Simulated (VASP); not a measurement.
Wanted: the native input for a VASP 6.6.1 run.

- Task: G0W0 quasiparticle levels
- Functional: r2SCAN
- Potentials or basis: VASP PAW PBE potentials, release 64 (F_GW, Br_GW, Li_GW)
- Cutoff: 500 eV
- k mesh: 4 × 4 × 4
- Occupations: gaussian, width 0.01 eV
- Spin: no spin polarisation
- Dipole correction: no
- GW scheme: G0W0
- GW iterations: 1
- Cutoff of the response function: 150
- Frequency points: 96
- Empty bands: 75
- Further INCAR settings: ALGO = EVGW0; EDIFF = 1e-08; NBANDS = 83

The system is Li2BrF.

```
F Br Li
1.0
     1.73538    1.00192    5.46846
    -1.73538    1.00192    5.46846
     0.00000   -2.00384    5.46846
F Br Li
1 1 2
Direct
  0.00000 0.00000 0.00000
  0.50000 0.50000 0.50000
  0.26702 0.26702 0.26702
  0.73298 0.73298 0.73298
```

The input as run:

POSCAR

```
Li2BrF
1.0
    1.7353772108      1.0019204998      5.4684601349
   -1.7353772108      1.0019204998      5.4684601349
    0.0000000000     -2.0038409996      5.4684601349
F Br Li
1 1 2
Direct
    1.0000000000      0.0000000000      0.0000000000
    0.5000000000      0.5000000000      0.5000000000
    0.2670198432      0.2670198432      0.2670198432
    0.7329801568      0.7329801568      0.7329801568
```

INCAR.step1

```
PREC = Accurate
ENCUT = 500
EDIFF = 1E-8
ISMEAR = 0
SIGMA = 0.01
LREAL = F
LASPH = T
NELM = 80
ALGO = Normal
LWAVE = T
LCHARG = F
METAGGA = R2SCAN
LMIXTAU = T
```

INCAR.step2

```
PREC = Accurate
ENCUT = 500
EDIFF = 1E-8
ISMEAR = 0
SIGMA = 0.01
LREAL = F
LASPH = T
NELM = 1
ALGO = Exact
LWAVE = T
LCHARG = F
METAGGA = R2SCAN
LMIXTAU = T
NBANDS = 83
LOPTICS = T
ISTART = 1
```

INCAR.step3

```
PREC = Accurate
ENCUT = 500
EDIFF = 1E-8
ISMEAR = 0
SIGMA = 0.01
LREAL = F
LASPH = T
ALGO = EVGW0
LWAVE = F
LCHARG = F
METAGGA = R2SCAN
LMIXTAU = T
NELMGW = 1
NBANDS = 83
ENCUTGW = 150.0
NOMEGA = 96
PRECFOCK = Fast
ISTART = 1
NBANDSGW = 16
OMEGAMAX = 20
```

KPOINTS

```
regular mesh
0
Gamma
  4 4 4
```

Potentials or basis: VASP PAW PBE potentials, release 64 (F_GW, Br_GW, Li_GW).

Run with:

```bash
$ cat potpaw_PBE.64/F_GW/POTCAR potpaw_PBE.64/Br_GW/POTCAR potpaw_PBE.64/Li_GW/POTCAR > POTCAR
$ cp INCAR.step1 INCAR
$ mpirun -np 1 vasp_std > vasp.out
$ cp INCAR.step2 INCAR
$ mpirun -np 1 vasp_std > vasp.out
$ cp INCAR.step3 INCAR
$ mpirun -np 1 vasp_std > vasp.out
```

Results of the run:

```yaml
Quasiparticle_gap: 6.12 eV
Least_direct_quasiparticle_gap: 6.12 eV
Band_gap_of_the_starting_levels_on_the_mesh: 4.07 eV
Least_direct_gap_of_the_starting_levels_on_the_mesh: 4.07 eV
```

Caveat: the k points lie up to 0.53 Å⁻¹ apart; bands, screening cutoff and mesh are small and nothing is extrapolated, so the quasiparticle values aren't converged.

Wall time 12 min on 1 thread of Intel(R) Xeon(R) Platinum 8559C (Emerald Rapids), with other jobs on the host, peak memory 0.85 GiB.
